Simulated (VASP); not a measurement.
A run of VASP 6.6.1 is set up as follows.

File POSCAR:

```
SrO
1.0
    0.0000000000      2.6830880189      2.5299257842
    2.6830880189      0.0000000000      2.5299257842
    2.6830880189      2.6830880189      0.0000000000
Sr O
1 1
Direct
    0.0000000000      0.0000000000      0.0000000000
    0.5000000000      0.5000000000      0.5000000000
```

The input INCAR.step1:

```
PREC = Accurate
ENCUT = 520
ISMEAR = 0
SIGMA = 0.01
LREAL = F
LASPH = T
NELM = 150
MAGMOM = 0 0 0 0 0 0
LSORBIT = T
GGA_COMPAT = F
NBANDS = 28
GGA = PE
ALGO = Normal
EDIFF = 1E-4
LWAVE = T
LCHARG = F
```

INCAR.step2

```
PREC = Accurate
ENCUT = 520
EDIFF = 1E-6
ISMEAR = 0
SIGMA = 0.01
LREAL = F
LASPH = T
NELM = 150
ALGO = Normal
ISIF = 2
LWAVE = F
LCHARG = T
MAGMOM = 0 0 0 0 0 0
LORBIT = 11
LSORBIT = T
GGA_COMPAT = F
LORBMOM = T
METAGGA = R2SCAN
LMIXTAU = T
LVHAR = T
NBANDS = 28
ISTART = 1
```

Contents of KPOINTS:

```
Automatic mesh
0
Gamma
  8 8 8
```

Potentials or basis: VASP PAW PBE potentials, release 64 (Sr_sv, O).

Launch:

```bash
$ cat potpaw_PBE.64/Sr_sv/POTCAR potpaw_PBE.64/O/POTCAR > POTCAR
$ cp INCAR.step1 INCAR
$ mpirun -np 1 vasp_ncl > vasp.out
$ cp INCAR.step2 INCAR
$ mpirun -np 1 vasp_ncl > vasp.out
```

**Question.** What does it give for the pressure?

**Answer.** -3.8 GPa.

**Question.** Estimate the net moment.

**Answer.** 0.00 μB per cell.

Stress tensor (GPa, compression positive):
```
-6.00  0.00  0.00
 0.00 -6.00  0.00
 0.00  0.00  0.65
```

Caveat: the cell differs from its parent crystal (epitaxial xy strain +4.0%); the stress differs along the axes, from -6 to 1 GPa; the PAW data sets were made with another functional, which shifts forces and pressure a little.

Time and hardware: the r2SCAN single point with spin-orbit coupling behind this (2 atoms in its input) took 17 min of wall time on one MPI rank of Intel Xeon 8259CL. The host was shared with other jobs, which can slow a run.
